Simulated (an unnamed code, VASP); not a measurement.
# Re: VASP beside the unnamed code

```xyz
8
Lattice="4.9009 0.0000 0.0000 0.0000 4.9009 0.0000 0.0000 0.0000 4.9009" Properties=species:S:1:pos:R:3 pbc="T T T"
Re    0.0000    0.0000    0.0000
Re    2.4504    2.4504    2.4504
Re    1.2252    0.0000    2.4504
Re    3.6757    0.0000    2.4504
Re    2.4504    1.2252    0.0000
Re    2.4504    3.6757    0.0000
Re    0.0000    2.4504    1.2252
Re    0.0000    2.4504    3.6757
```

Alike in both runs: task relaxation of cell and atoms; functional BLYP; k mesh 5 × 5 × 5; occupations fermi-dirac, width 0.1 eV; no spin polarisation.

```csv
,VASP,unnamed code
version,VASP 6.6.1,unnamed code
potentials or method,"VASP PAW PBE potentials, release 64 (Re_sv_GW)","plane waves (420 eV) with PAW, scalar-relativistic"
plane-wave cutoff (eV),560,420
valence electrons in the cell,120,120
```

The unnamed code gave:

| Property | Result |
| --- | --- |
| relaxed volume (Å³/atom) | 15.79 |
| relaxed length of the cell vector where the two differ most in proportion (Å) | 5.018 |

**Question.** Estimate VASP's values.

**Answer.** Relaxed volume (Å³/atom): 15.77; relaxed length of the cell vector where the two differ most in proportion (Å): 5.016.

VASP's potentials were made for PBE, not for BLYP.

Neither program's run includes spin-orbit coupling.

Run times:

- unnamed code: 9.7 s of wall time on 4 threads of an Arm Neoverse V1, started by `dft run input.yaml --threads 4 --pin off --max-ram 8192MiB --backend cpu --events-out ev --progress --plain --runs-dir out`.

Each time is that of a single run on a host shared with other jobs, which can slow it. The unnamed code's time covers its whole relaxation, of 6 steps. The unnamed code was a development build.
